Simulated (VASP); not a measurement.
**Ti: single point with PBEsol**

Ti:

```
Ti
1.0
     4.40241    0.00000    0.00000
    -2.20120    3.81260    0.00000
     0.00000    0.00000    2.86876
Ti
3
Direct
  0.00000 0.00000 0.00000
  0.33333 0.66667 0.50000
  0.66667 0.33333 0.50000
```

This cell differs from its parent crystal: strain -0.025 along x and y, +0.025 along z.

```yaml
Program: VASP 6.6.1
Task: single point
Functional: PBEsol
Potentials_or_basis: VASP PAW PBE potentials, release 64 (Ti_sv)
Cutoff: 520 eV
k_mesh: 12 × 12 × 18
Occupations: gaussian, width 0.15 eV
Spin: no spin polarisation
```

The pressure is 2.7 GPa and the band gap on the k mesh is zero (bands 18 and 19 overlap by 0.54 eV).

Stress tensor (GPa, compression positive):
```
 5.83  0.00  0.00
 0.00  5.83  0.00
 0.00  0.00 -3.53
```

Levels at points of the mesh, in eV from the Fermi level:
```tsv
k point	band 14	band 15	band 16	band 17	band 18	band 19	band 20	band 21	band 22	band 23
(0.00, 0.00, 0.00)	-2.23	-0.67	-0.67	-0.56	-0.56	0.25	0.99	1.39	1.39	1.60
(0.50, 0.00, 0.00)	-3.53	-2.81	-0.51	-0.36	-0.32	0.12	0.62	0.80	1.58	1.70
(0.00, 0.00, 0.50)	-2.33	-2.33	-2.00	-1.80	-1.80	1.27	1.27	1.28	1.28	3.21
(0.50, 0.00, 0.50)	-2.25	-1.81	-1.32	-0.95	-0.76	0.36	0.75	0.98	1.09	2.38
```

Wall time 10 min on 1 thread of Intel(R) Xeon(R) Platinum 8488C (Sapphire Rapids), with other jobs on the host, peak memory 0.3 GiB.

Caveat: the cell differs from its parent crystal (strain -0.025 along x and y, +0.025 along z); the stress differs along the axes, from -4 to 6 GPa; the PAW data sets were made with another functional, which shifts forces and pressure a little.
